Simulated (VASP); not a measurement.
Input of a VASP 6.6.1 run:

POSCAR

```
Al14CN16
1.0
    6.2595139128      0.0000000578      0.0000000000
   -3.1297570064      5.4208980350      0.0000000000
    0.0000000000      0.0000000000     10.0348065929
C N Al
1 16 14
Direct
    0.3820590877      0.1184474868      0.2681373472
    0.3611467859      0.1395706895      0.3971626186
    0.1338197546      0.3661381491      0.1784936322
    0.3237135400      0.1755402055      0.9388632874
    0.1619912390      0.3380394387      0.7015805375
    0.3545820366      0.6899725264      0.4406235235
    0.2110800534      0.8875947992      0.1987671726
    0.3318603058      0.6816423146      0.9367591993
    0.1662993504      0.8412885684      0.6849532496
    0.8099750841      0.1455241639      0.4404535057
    0.6122765286      0.2894014106      0.1986357126
    0.8177346464      0.1674855932      0.9368571072
    0.6590006694      0.3338559532      0.6850035909
    0.8364276776      0.6642018235      0.4382074379
    0.6711434219      0.8288023962      0.1871803041
    0.8331194295      0.6661966131      0.9473325265
    0.6685711909      0.8316372849      0.6943655677
    0.3256057596      0.1744495321      0.7471288133
    0.1547838612      0.3447261784      0.9974717366
    0.3398339657      0.6594803699      0.2576328163
    0.1691706108      0.8269411916      0.4946475194
    0.3298961843      0.6695650167      0.7444269386
    0.1756411529      0.8495815813      1.0035788130
    0.8401765754      0.1602791793      0.2574714013
    0.6738046175      0.3313666093      0.4946787514
    0.8304845210      0.1701854574      0.7445214215
    0.6497428245      0.3239457014      1.0034996641
    0.8326352761      0.6676730463      0.2531916045
    0.6705414139      0.8299106414      0.5044181884
    0.8331428361      0.6670079357      0.7515604953
    0.6633090999      0.8362833788      0.9985174954
```

The input INCAR.step1:

```
PREC     = Accurate       # precision mode
ENCUT    = 520            # plane-wave cutoff, eV
ISMEAR   = -1             # smearing method
SIGMA    = 0.01           # smearing width, eV
LREAL    = Auto         
LASPH    = T              # aspherical terms in the spheres
NELM     = 150            # most SCF steps
ISPIN    = 2              # spin polarisation
MAGMOM   = -0.01 0.01 0.01 0.01 0.22 0.28 0.01 0.01 0 0.26 0 0.01 0 0 0 0 0 0 0 0 0 0 0 0 0 0 0 0 0 0 0 # initial moments
NUPDOWN  = 1.0            # fixed moment
NELECT   = 127.0        
NBANDS   = 88             # bands
GGA      = PE             # functional
ALGO     = Normal         # electronic algorithm
EDIFF    = 1E-4           # SCF threshold, eV
LWAVE    = T              # write WAVECAR
LCHARG   = F              # write CHGCAR
```

File INCAR.step2:

```
PREC     = Accurate       # precision mode
ENCUT    = 520            # plane-wave cutoff, eV
EDIFF    = 1E-6           # SCF threshold, eV
ISMEAR   = -1             # smearing method
SIGMA    = 0.01           # smearing width, eV
LREAL    = Auto         
LASPH    = T              # aspherical terms in the spheres
NELM     = 150            # most SCF steps
ALGO     = Normal         # electronic algorithm
ISIF     = 2              # what is computed and relaxed
LWAVE    = F              # write WAVECAR
LCHARG   = T              # write CHGCAR
ISPIN    = 2              # spin polarisation
MAGMOM   = -0.01 0.01 0.01 0.01 0.22 0.28 0.01 0.01 0 0.26 0 0.01 0 0 0 0 0 0 0 0 0 0 0 0 0 0 0 0 0 0 0 # initial moments
LORBIT   = 11             # projections on sites
NUPDOWN  = 1.0            # fixed moment
METAGGA  = R2SCAN         # meta-GGA
LMIXTAU  = T            
LELF     = T              # ELF
LVHAR    = T            
NELECT   = 127.0        
NBANDS   = 88             # bands
ISTART   = 1
```

The input KPOINTS:

```
Automatic mesh
0
Gamma
  1 1 1
  0.25 0.25 0.25
```

Potentials or basis: VASP PAW PBE potentials, release 64 (C, N, Al).

Command:

```sh
$ cat potpaw_PBE.64/C/POTCAR potpaw_PBE.64/N/POTCAR potpaw_PBE.64/Al/POTCAR > POTCAR
$ cp INCAR.step1 INCAR
$ mpirun -np 1 vasp_std > vasp.out
$ cp INCAR.step2 INCAR
$ mpirun -np 1 vasp_std > vasp.out
```

Question: What does it give for the largest force?

Answer: 0.451 eV/Å.

Forces in eV/Å, atoms in the order of the input:
```
C    0.007 -0.027 -0.039
N    0.229 -0.144  0.165
N   -0.346  0.192  0.216
N    0.227 -0.122  0.106
N   -0.209  0.121  0.189
N    0.058  0.074 -0.283
N   -0.232 -0.339 -0.044
N    0.177 -0.058  0.196
N   -0.121  0.022  0.027
N   -0.023 -0.075 -0.283
N    0.204  0.362 -0.041
N    0.138 -0.095  0.188
N   -0.095  0.095  0.022
N    0.136 -0.090 -0.069
N   -0.002  0.004  0.209
N    0.206 -0.101  0.067
N   -0.165  0.091 -0.244
Al  -0.132  0.077 -0.021
Al  -0.091  0.053 -0.204
Al   0.092 -0.057 -0.228
Al  -0.168  0.196  0.098
Al   0.097 -0.357  0.048
Al  -0.076  0.148 -0.096
Al   0.116 -0.056 -0.229
Al  -0.270  0.054  0.103
Al   0.362  0.089  0.052
Al  -0.155 -0.012 -0.097
Al  -0.040  0.027  0.020
Al   0.124 -0.085  0.301
Al   0.127 -0.075 -0.052
Al  -0.175  0.089 -0.078
```

Caveat: the k points lie up to 0.58 Å⁻¹ apart; the cell carries a net charge on a neutralising background, which shifts energy and pressure; the PAW data sets were made with another functional, which shifts forces and pressure a little; the total moment is fixed, so each spin has its own Fermi level and the state may be an excited one.

Time and hardware: the r2SCAN single point behind this (31 atoms in its input) took 56 min of wall time on one MPI rank of Intel Xeon Platinum 8175M (Skylake/Cascade Lake). The host was shared with other jobs, which can slow a run.
